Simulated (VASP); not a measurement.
A run of VASP 6.6.1:

POSCAR

```
Hf2Pd2Se2Br2O3
1.0
    7.5866600000     -1.7097100000     -1.1757600000
    7.5866600000      1.7097100000     -1.1757600000
   -2.0244600000      0.0000000000     13.0515500000
Hf Pd Se Br O
2 2 2 2 3
Direct
    0.9451400000      0.9451400000      0.0614400000
    0.6062800000      0.6062800000      0.2830900000
    0.1792000000      0.1792000000      0.5096400000
    0.3228600000      0.3228600000      0.7430700000
    0.9223200000      0.9223200000      0.8456600000
    0.7899100000      0.7899100000      0.5880000000
    0.5864500000      0.5864500000      0.0452000000
    0.2460400000      0.2460400000      0.2865100000
    0.5970100000      0.5970100000      0.4212700000
    0.3855400000      0.3855400000      0.0730200000
    0.0309400000      0.0309400000      0.2216900000
```

The input INCAR.step1:

```
PREC = Accurate ; ENCUT = 520
EDIFF = 1E-5 ; ISMEAR = -1
SIGMA = 0.05 ; LREAL = F
LASPH = T ; NELM = 60
ALGO = Normal ; ISIF = 2
LWAVE = T ; LCHARG = F
GGA = PE ; NBANDS = 53
KPAR = 4
```

Contents of INCAR.step2:

```
PREC = Accurate ; ENCUT = 520
EDIFF = 1E-6 ; ISMEAR = -1
SIGMA = 0.05 ; LREAL = F
LASPH = T ; NELM = 60
ALGO = Normal ; ISIF = 2
LWAVE = F ; LCHARG = F
GGA = B3 ; LHFCALC = T
AEXX = 0.2 ; AGGAX = 0.72
AGGAC = 0.81 ; ALDAC = 0.19
PRECFOCK = Fast ; ISTART = 1
NBANDS = 53 ; KPAR = 4
```

File KPOINTS:

```
Automatic mesh
0
Gamma
  4 4 1
```

Potentials or basis: VASP PAW PBE potentials, release 64 (Hf_pv, Pd, Se, Br, O).

Launch:

```console
$ cat potpaw_PBE.64/Hf_pv/POTCAR potpaw_PBE.64/Pd/POTCAR potpaw_PBE.64/Se/POTCAR potpaw_PBE.64/Br/POTCAR potpaw_PBE.64/O/POTCAR > POTCAR
$ cp INCAR.step1 INCAR
$ mpirun -np 4 vasp_std > vasp.out
$ cp INCAR.step2 INCAR
$ mpirun -np 4 vasp_std > vasp.out
```

Hardware: 4 MPI ranks on Intel(R) Xeon(R) Platinum 8259CL CPU @ 2.50GHz (Skylake/Cascade Lake), with other jobs on the host.

**Question.** How long does it take, and how much memory?

**Answer.** Wall time 69 min on 4 MPI ranks on Intel(R) Xeon(R) Platinum 8259CL CPU @ 2.50GHz (Skylake/Cascade Lake), on a shared host, peak memory 0.9 GiB a rank. Counts: k points 7.
